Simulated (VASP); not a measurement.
# TeRu (Pm-3m) in VASP: a series of runs

The runs below take TeRu through single point, with PBE+U.

All numbers are computed with VASP 6.6.1; they aren't measurements. Logs are shortened: lines on timing, memory, paths and dates and some standing lists are left out, and cuts for length are marked.

## 1. The cell of the first run

Symmetry: Pm-3m, No. 221, cubic system. Conventional cell: a = 3.415 Å, b = 3.415 Å, c = 3.415 Å, α = 90.00°, β = 90.00°, γ = 90.00°. Within 3.9 Å of Ru (site symmetry m-3m) lie 8 Te at 2.96 Å and 6 Ru at 3.42 Å. Within 3.9 Å of Te (site symmetry m-3m) lie 8 Ru at 2.96 Å and 6 Te at 3.42 Å.

## 2. Single point, PBE+U, collinear spin, ferromagnetic start

INCAR

```
ALGO = Normal
EDIFF = 1E-6
ENCUT = 500
GGA = PE
GGA_COMPAT = F
ISIF = 2
ISMEAR = 0
ISPIN = 2
LASPH = T
LCHARG = F
LDAU = T
LDAUJ = 0.9 0
LDAUL = 2 -1
LDAUPRINT = 1
LDAUTYPE = 1
LDAUU = 3 0
LMAXMIX = 4
LORBIT = 11
LREAL = F
LWAVE = F
MAGMOM = 1.33 0.05
NBANDS = 21
NELM = 200
PREC = Accurate
SIGMA = 0.05
```

KPOINTS

```
k-points
0
Gamma
  6 6 6
```

POSCAR

```
TeRu
1.0
    3.4153846100      0.0000000000      0.0000000000
    0.0000000000      3.4153846100      0.0000000000
    0.0000000000      0.0000000000      3.4153846100
Ru Te
1 1
Direct
    0.0000000000      0.0000000000      0.0000000000
    0.5000000000      0.5000000000      0.5000000000
```

Potentials or basis: VASP PAW PBE potentials, release 64 (Ru_pv, Te).

Command:

```
$ cat potpaw_PBE.64/Ru_pv/POTCAR potpaw_PBE.64/Te/POTCAR > POTCAR
$ mpirun -np 1 vasp_std > vasp.out
```

OUTCAR:

```text
EDIFF = 1E-6
   ENCUT = 500
   GGA = PE
   ISIF = 2
   ISMEAR = 0
   ISPIN = 2
   LASPH = T
   LORBIT = 11
   LREAL = F
   NELM = 200
   PREC = Accurate

 ion  position               nearest neighbor table
   1  0.000  0.000  0.000-   2 2.96   2 2.96   2 2.96   2 2.96   2 2.96   2 2.96   2 2.96   2 2.96

   2  0.500  0.500  0.500-   1 2.96   1 2.96   1 2.96   1 2.96   1 2.96   1 2.96   1 2.96   1 2.96

  LATTYP: Found a simple cubic cell.
 ALAT       =     3.4153846100

  Lattice vectors:

 A1 = (   3.4153846100,   0.0000000000,   0.0000000000)
 A2 = (   0.0000000000,   3.4153846100,   0.0000000000)
 A3 = (   0.0000000000,   0.0000000000,   3.4153846100)

Analysis of symmetry for initial positions (statically):
=====================================================================
 Subroutine PRICEL returns:
 Original cell was already a primitive cell.

 Routine SETGRP: Setting up the symmetry group for a
 simple cubic supercell.

 Subroutine GETGRP returns: Found 48 space group operations
 (whereof 48 operations were pure point group operations)
 out of a pool of 48 trial point group operations.

The static configuration has the point symmetry O_h .

Analysis of symmetry for dynamics (positions and initial velocities):
=====================================================================
 Subroutine PRICEL returns:
 Original cell was already a primitive cell.

 Routine SETGRP: Setting up the symmetry group for a
 simple cubic supercell.

 Subroutine GETGRP returns: Found 48 space group operations
 (whereof 48 operations were pure point group operations)
 out of a pool of 48 trial point group operations.

The dynamic configuration has the point symmetry O_h .

Analysis of structural, dynamic, and magnetic symmetry:
=====================================================================
 Subroutine PRICEL returns:
 Original cell was already a primitive cell.

 Routine SETGRP: Setting up the symmetry group for a
 simple cubic supercell.

 Subroutine GETGRP returns: Found 48 space group operations
 (whereof 48 operations were pure point group operations)
 out of a pool of 48 trial point group operations.

The overall configuration has the point symmetry O_h .

 Subroutine INISYM returns: Found 48 space group operations
 (whereof 48 operations are pure point group operations),
 and found     1 'primitive' translations

----------------------------------------------------------------------------------------

                                     Primitive cell

  volume of cell :      39.8400

  direct lattice vectors                    reciprocal lattice vectors
     3.415384610  0.000000000  0.000000000     0.292792793  0.000000000  0.000000000
     0.000000000  3.415384610  0.000000000     0.000000000  0.292792793  0.000000000
     0.000000000  0.000000000  3.415384610     0.000000000  0.000000000  0.292792793

  length of vectors
     3.415384610  3.415384610  3.415384610     0.292792793  0.292792793  0.292792793

  position of ions in fractional coordinates (direct lattice)
     0.000000000  0.000000000  0.000000000
     0.500000000  0.500000000  0.500000000

  ion indices of the primitive-cell ions
   primitive index   ion index
                 1           1
                 2           2

----------------------------------------------------------------------------------------

 KPOINTS: k-points

Automatic generation of k-mesh.
 Grid dimensions read from file:
 generate k-points for:    6    6    6

 Generating k-lattice:

  Cartesian coordinates                     Fractional coordinates (reciprocal lattice)
     0.048798799  0.000000000  0.000000000     0.166666667  0.000000000  0.000000000
     0.000000000  0.048798799  0.000000000     0.000000000  0.166666667  0.000000000
     0.000000000  0.000000000  0.048798799     0.000000000  0.000000000  0.166666667

  Length of vectors
     0.048798799  0.048798799  0.048798799

  Shift w.r.t. Gamma in fractional coordinates (k-lattice)
     0.000000000  0.000000000  0.000000000

 Subroutine IBZKPT returns following result:
 ===========================================

 Found     20 irreducible k-points:

 Following reciprocal coordinates:
            Coordinates               Weight
  0.000000  0.000000  0.000000      1.000000
  0.166667  0.000000  0.000000      6.000000
  0.333333  0.000000  0.000000      6.000000
  0.500000  0.000000  0.000000      3.000000
  0.166667  0.166667  0.000000     12.000000
  0.333333  0.166667  0.000000     24.000000
[... 12 lines left out ...]
  0.500000  0.500000  0.333333      6.000000
  0.500000  0.500000  0.500000      1.000000
   k-points           NKPTS =     20   k-points in BZ     NKDIM =     20   number of bands    NBANDS=     21
   number of dos      NEDOS =    301   number of ions     NIONS =      2
   total plane-waves  NPLWV =  21952
   dimension x,y,z NGX =    28 NGY =   28 NGZ =   28
   dimension x,y,z NGXF=    56 NGYF=   56 NGZF=   56
   ions per type =               1   1
   NGX,Y,Z   is equivalent  to a cutoff of  13.63, 13.63, 13.63 a.u.
   NGXF,Y,Z  is equivalent  to a cutoff of  27.26, 27.26, 27.26 a.u.
 SYSTEM =  unknown system
   PREC   = accura    normal or accurate (medium, high low for compatibility)
   ISTART =      0    job   : 0-new  1-cont  2-samecut
   ICHARG =      2    charge: 1-file 2-atom 10-const
   ISPIN  =      2    spin polarized calculation?
   LNONCOLLINEAR =      F non collinear calculations
   LSORBIT =      F    spin-orbit coupling
   LASPH  =      T    aspherical Exc in radial PAW
   ENCUT  =  500.0 eV  36.75 Ry    6.06 a.u.   6.23  6.23  6.23*2*pi/ulx,y,z
   NELM   =    200;   NELMIN=  2; NELMDL= -5     # of ELM steps
   EDIFF  = 0.1E-05   stopping-criterion for ELM
   LREAL  =      F    real-space projection
   EDIFFG = 0.1E-04   stopping-criterion for IOM
   NSW    =      0    number of steps for IOM
   IBRION =     -1    ionic relax: 0-MD 1-quasi-New 2-CG
   NFREE  =      0    steps in history (QN), initial steepest desc. (CG)
   ISIF   =      2    stress and relaxation
   ISYM   =      2    0-nonsym 1-usesym 2-fastsym
   POTIM  = 0.5000    time-step for ionic-motion
   TEBEG  =    0.0;   TEEND  =   0.0 temperature during run
   PSTRESS=    0.0 pullay stress
   NELECT =      20.0000    total number of electrons
   NUPDOWN=      -1.0000    fix difference up-down
   EMIN   =  10.00;   EMAX   =-10.00  energy-range for DOS
   EFERMI =   0.00;   METHOD = LEGACY
   ISMEAR =     0;   SIGMA  =   0.05  broadening in eV -4-tet -1-fermi 0-gaus
   EFERMI_NEDOS =   21; number of points for ismear=-14 and -15
   IALGO  =     38    algorithm
   IMIX   =      4    mixing-type and parameters
     AMIX     =   0.40;   BMIX     =  1.00
     AMIX_MAG =   1.60;   BMIX_MAG =  1.00
  volume/ion in A,a.u.               =      19.92       134.43
  Fermi-wavevector in a.u.,A,eV,Ry     =   1.301104  2.458729 23.032903  1.692871
  Thomas-Fermi vector in A             =   2.432259
   LORBIT       =     11    0 simple, 1 ext, 2 COOP (PROOUT), +10 PAW based schemes
 LDA+U is selected, type is set to LDAUTYPE =  1
   angular momentum for each species LDAUL =     2   -1
   U (eV)           for each species LDAUU =   3.0  0.0
   J (eV)           for each species LDAUJ =   0.9  0.0
   GGA     = PE    functional components
   LHFCALC =     F    Hartree Fock is set to
   AEXX    =    0.0000 exact exchange contribution
   IVDW    =     0    specifies the selected vdW correction
   LEPSILON=     F    determine dielectric tensor
   LRPA    =     F    only Hartree local field effects (RPA)
 spin polarized calculation
 Gauss-broadening in eV      SIGMA  =   0.05
  energy-cutoff  :      500.00
  volume of cell :       39.84
 maximum number of plane-waves:      1064
 NGX is ok and might be reduce to    28

atom =   1  type =  1  l = 2

 onsite density matrix

spin component  1

  0.6881  0.0000 -0.0000 -0.0000  0.0000
  0.0000  0.6881  0.0000 -0.0000 -0.0000
 -0.0000  0.0000  0.8264  0.0000  0.0000
 -0.0000 -0.0000  0.0000  0.6881 -0.0000
  0.0000 -0.0000  0.0000 -0.0000  0.8264

spin component  2

  0.5725 -0.0000 -0.0000  0.0000 -0.0000
 -0.0000  0.5725  0.0000  0.0000 -0.0000
 -0.0000  0.0000  0.3673  0.0000 -0.0000
  0.0000  0.0000  0.0000  0.5725  0.0000
 -0.0000 -0.0000 -0.0000  0.0000  0.3673

 occupancies and eigenvectors

  o =  0.3673  v =  0.0000  0.0000  0.0000  0.0000  0.0000  0.0000  0.0000  0.0134  0.0000  0.9999      0.0000  0.0000  0.0000  0.0000  0.0000  0.0000  0.0000  0.0000  0.0000  0.0000
  o =  0.3673  v =  0.0000  0.0000  0.0000  0.0000  0.0000  0.0000  0.0000 -0.9999 -0.0000  0.0134      0.0000  0.0000  0.0000  0.0000  0.0000  0.0000  0.0000  0.0000  0.0000  0.0000
  o =  0.5725  v =  0.0000  0.0000  0.0000  0.0000  0.0000  0.0000 -0.6190 -0.0000  0.7854  0.0000      0.0000  0.0000  0.0000  0.0000  0.0000  0.0000  0.0000  0.0000  0.0000  0.0000
  o =  0.5725  v =  0.0000  0.0000  0.0000  0.0000  0.0000  0.0000 -0.7854  0.0000 -0.6190  0.0000      0.0000  0.0000  0.0000  0.0000  0.0000  0.0000  0.0000  0.0000  0.0000  0.0000
  o =  0.5725  v =  0.0000  0.0000  0.0000  0.0000  0.0000  1.0000  0.0000  0.0000  0.0000  0.0000      0.0000  0.0000  0.0000  0.0000  0.0000  0.0000  0.0000  0.0000  0.0000  0.0000
  o =  0.6881  v =  0.0000 -0.8356 -0.0000  0.5494 -0.0000  0.0000  0.0000  0.0000  0.0000  0.0000      0.0000  0.0000  0.0000  0.0000  0.0000  0.0000  0.0000  0.0000  0.0000  0.0000
  o =  0.6881  v =  1.0000  0.0000  0.0000  0.0000  0.0000  0.0000  0.0000  0.0000  0.0000  0.0000      0.0000  0.0000  0.0000  0.0000  0.0000  0.0000  0.0000  0.0000  0.0000  0.0000
  o =  0.6881  v =  0.0000 -0.5494  0.0000 -0.8356  0.0000  0.0000  0.0000  0.0000  0.0000  0.0000      0.0000  0.0000  0.0000  0.0000  0.0000  0.0000  0.0000  0.0000  0.0000  0.0000
  o =  0.8264  v =  0.0000  0.0000  0.9983  0.0000 -0.0585  0.0000  0.0000  0.0000  0.0000  0.0000      0.0000  0.0000  0.0000  0.0000  0.0000  0.0000  0.0000  0.0000  0.0000  0.0000
  o =  0.8264  v =  0.0000  0.0000  0.0585  0.0000  0.9983  0.0000  0.0000  0.0000  0.0000  0.0000      0.0000  0.0000  0.0000  0.0000  0.0000  0.0000  0.0000  0.0000  0.0000  0.0000

 number of electron      20.0000004 magnetization       1.2775290

 Free energy of the ion-electron system (eV)
  ---------------------------------------------------
  ext. energy  EPLUGINS =         0.00000000
  ---------------------------------------------------
  free energy    TOTEN  =        -9.22672888 eV

  energy without entropy =       -9.22481205  energy(sigma->0) =       -9.22577046

 E-fermi :  10.4518     XC(G=0): -11.7709

 val. band max:       10.4487214230   @ k =   0.5000   0.5000   0.3333
 cond. band min:      10.5349776706   @ k =   0.1667   0.1667   0.1667
 fundamental gap:      0.0862562476
 Fermi energy:        10.4517979865

 spin component 1

 k-point     1 :       0.0000    0.0000    0.0000
  band No.  band energies     occupation
      1     -32.0951      1.00000
      2     -32.0951      1.00000
      3     -32.0951      1.00000
      4      -3.6013      1.00000
      5       6.5543      1.00000
      6       6.5543      1.00000
[... 13 lines left out ...]
     20      25.2339      0.00000
     21      25.2339      0.00000
[... 433 lines left out ...]
 k-point    20 :       0.5000    0.5000    0.5000
  band No.  band energies     occupation
      1     -32.1302      1.00000
      2     -32.1302      1.00000
      3     -32.1302      1.00000
      4       0.5326      1.00000
      5       4.3713      1.00000
      6       4.3713      1.00000
[... 13 lines left out ...]
     20      29.9781      0.00000
     21      29.9781      0.00000
 Fermi energy:        10.4517979865

 spin component 2

 k-point     1 :       0.0000    0.0000    0.0000
  band No.  band energies     occupation
      1     -31.1267      1.00000
      2     -31.1267      1.00000
      3     -31.1267      1.00000
      4      -3.5831      1.00000
      5       8.3346      1.00000
      6       8.3346      1.00000
[... 13 lines left out ...]
     20      25.4314      0.00000
     21      25.4314      0.00000
[... 433 lines left out ...]
 k-point    20 :       0.5000    0.5000    0.5000
  band No.  band energies     occupation
      1     -31.1627      1.00000
      2     -31.1627      1.00000
      3     -31.1627      1.00000
      4       0.5612      1.00000
      5       4.5484      1.00000
      6       4.5484      1.00000
[... 13 lines left out ...]
     20      29.9521      0.00000
     21      29.9521      0.00000

------------------------ aborting loop because EDIFF is reached ----------------------------------------

  FORCE on cell =-STRESS in cart. coord.  units (eV):
  Direction    XX          YY          ZZ          XY          YZ          ZX
  --------------------------------------------------------------------------------------
  -------------------------------------------------------------------------------------
  Total       -2.2030194     -2.2030194     -2.2030194      0.0000000      0.0000000     -0.0000000
  in kB      -88.5951704    -88.5951704    -88.5951704      0.0000000      0.0000000     -0.0000000
  external PRESSURE =     -88.5951704 kB  Pullay stress =       0.0000000 kB

 VOLUME and BASIS-vectors are now :
 -----------------------------------------------------------------------------
  energy-cutoff  :      500.00
  volume of cell :       39.84
      direct lattice vectors                 reciprocal lattice vectors
     3.415384610  0.000000000  0.000000000     0.292792793  0.000000000  0.000000000
     0.000000000  3.415384610  0.000000000     0.000000000  0.292792793  0.000000000
     0.000000000  0.000000000  3.415384610     0.000000000  0.000000000  0.292792793

 POSITION                                       TOTAL-FORCE (eV/Angst)
 -----------------------------------------------------------------------------------
      0.00000      0.00000      0.00000         0.000000      0.000000      0.000000
      1.70769      1.70769      1.70769         0.000000      0.000000      0.000000
 -----------------------------------------------------------------------------------
    total drift:                               -0.000000     -0.000000     -0.000000

  FREE ENERGIE OF THE ION-ELECTRON SYSTEM (eV)
  ---------------------------------------------------
  free  energy   TOTEN  =        -9.2267288780 eV

  energy  without entropy=       -9.2248120510  energy(sigma->0) =       -9.22577046

 total charge

# of ion       s       p       d       tot
------------------------------------------
    1        0.218   6.123   6.122  12.463
    2        1.413   1.745   0.111   3.269
--------------------------------------------------
tot          1.631   7.868   6.233  15.732

 magnetization (x)

# of ion       s       p       d       tot
------------------------------------------
    1        0.008   0.000   1.261   1.269
    2        0.034   0.018  -0.013   0.038
--------------------------------------------------
tot          0.041   0.018   1.248   1.307
```

Wall time 29 s (1 thread of Intel Xeon 8481C, shared host); peak memory 0.19 GiB.

Results:

* Free energy: -9.2267 eV
* Pressure: -8.9 GPa
* Net moment: 1.28 μB per cell
* Site moments: Ru +1.27; Te +0.04 μB
* Valence electrons inside the program's atomic spheres: Ru 12.46; Te 3.27

Levels at points of the mesh, in eV from the Fermi level:
Spin up:
| k point | band 7 | band 8 | band 9 | band 10 | band 11 | band 12 | band 13 | band 14 | band 15 | band 16 |
| --- | --- | --- | --- | --- | --- | --- | --- | --- | --- | --- |
| (0.00, 0.00, 0.00) | -1.27 | -1.27 | -1.27 | -0.84 | -0.84 | -0.84 | 2.95 | 7.01 | 7.01 | 11.53 |
| (0.50, 0.00, 0.00) | -3.24 | -3.24 | -1.20 | -1.12 | 3.12 | 3.12 | 5.49 | 5.52 | 7.49 | 7.49 |
| (0.50, 0.50, 0.00) | -3.66 | -1.99 | -1.99 | -1.25 | -0.81 | 1.23 | 1.54 | 8.81 | 8.81 | 9.35 |
| (0.50, 0.50, 0.50) | -6.08 | -1.21 | -1.21 | 1.91 | 1.91 | 1.91 | 2.05 | 2.05 | 2.05 | 5.32 |
Spin down:
```
           k point  band 5  band 6  band 7  band 8  band 9  band 10  band 11  band 12  band 13  band 14
(0.00, 0.00, 0.00)   -2.12   -2.12   -0.83   -0.83   -0.83    -0.57    -0.57    -0.57     3.22     7.61
(0.50, 0.00, 0.00)   -7.39   -2.84   -2.84   -1.56   -0.49     1.22     3.44     3.44     5.47     5.58
(0.50, 0.50, 0.00)   -5.32   -5.32   -2.29   -1.37   -1.37    -0.17     1.24     1.28     2.75     8.91
(0.50, 0.50, 0.50)   -5.90   -5.90   -5.90    1.34    1.34     1.96     1.96     1.96     2.60     2.60
```

Eigenvalues of the final occupation matrices:
```
    site  spin  trace               eigenvalues
site 1 d     1   3.72  0.69 0.69 0.69 0.83 0.83
site 1 d     2   2.45  0.37 0.37 0.57 0.57 0.57
```

Caveat: the cell stands under tension; an empty level that is flat over the whole mesh can mark a ghost state of the potentials, or a narrow d or f band; spin-orbit coupling is left out, which moves the levels of the heavy elements; the U is typed as a test and isn't derived for this compound. The state reached can hang on the start; a lower one may exist.

## 3. Single point, PBE+U, collinear spin

INCAR

```
SYSTEM = TeRu
  PREC = Accurate
  ENCUT = 500
  EDIFF = 1E-6
  ISMEAR = 0
  SIGMA = 0.05
  LREAL = .False.
  LASPH = .True.
  NELM = 200
  ALGO = Normal
  ISIF = 2
  LWAVE = .False.
  LCHARG = .True.
  ISPIN = 2
  MAGMOM = 1.57 -0.09
  LORBIT = 11
  LMAXMIX = 4
  LDAU = .True.
  LDAUTYPE = 1
  LDAUL = 2 -1
  LDAUU = 3 0
  LDAUJ = 0.9 0
  LDAUPRINT = 1
  GGA = PE
  LELF = .True.
  LVHAR = .True.
  NBANDS = 21
  GGA_COMPAT = .False.
```

KPOINTS

```
regular mesh
0
Gamma
  6 6 6
  0 0 0
```

POSCAR is that of step 2.

Potentials or basis: VASP PAW PBE potentials, release 64 (Ru_pv, Te).

Command:

```
$ cat potpaw_PBE.64/Ru_pv/POTCAR potpaw_PBE.64/Te/POTCAR > POTCAR
$ mpirun -np 1 vasp_std > vasp.out
```

Run time: 29 s. Hardware: 1 thread of Intel Xeon (Emerald Rapids), shared host; peak memory 0.18 GiB.

It converged, with:

```
Free energy                                           : -9.2267 eV
Pressure                                              : -8.9 GPa
Net moment                                            : 1.28 μB per cell
Site moments                                          : Ru +1.27; Te +0.04 μB
Valence electrons inside the program's atomic spheres : Ru 12.46; Te 3.27
```

Levels at points of the mesh, in eV from the Fermi level:
Spin up:
```csv
k point,band 9,band 10,band 11,band 12,band 13,band 14
"(0.00, 0.00, 0.00)",-1.27,-0.84,-0.84,-0.84,2.95,7.01
"(0.50, 0.00, 0.00)",-1.20,-1.12,3.12,3.12,5.49,5.52
"(0.50, 0.50, 0.00)",-1.99,-1.25,-0.81,1.23,1.54,8.81
"(0.50, 0.50, 0.50)",-1.21,1.91,1.91,1.91,2.05,2.05
```
Spin down:
```
           k point  band 7  band 8  band 9  band 10  band 11  band 12
(0.00, 0.00, 0.00)   -0.83   -0.83   -0.83    -0.57    -0.57    -0.57
(0.50, 0.00, 0.00)   -2.84   -1.56   -0.49     1.22     3.44     3.44
(0.50, 0.50, 0.00)   -2.29   -1.37   -1.37    -0.17     1.24     1.28
(0.50, 0.50, 0.50)   -5.90    1.34    1.34     1.96     1.96     1.96
```

Eigenvalues of the final occupation matrices:
```csv
site,spin,trace,eigenvalues
site 1 d,1,3.72,0.69 0.69 0.69 0.83 0.83
site 1 d,2,2.45,0.37 0.37 0.57 0.57 0.57
```

Caveat: the cell stands under tension; an empty level that is flat over the whole mesh can mark a ghost state of the potentials, or a narrow d or f band; spin-orbit coupling is left out, which moves the levels of the heavy elements; the U is typed as a test and isn't derived for this compound.
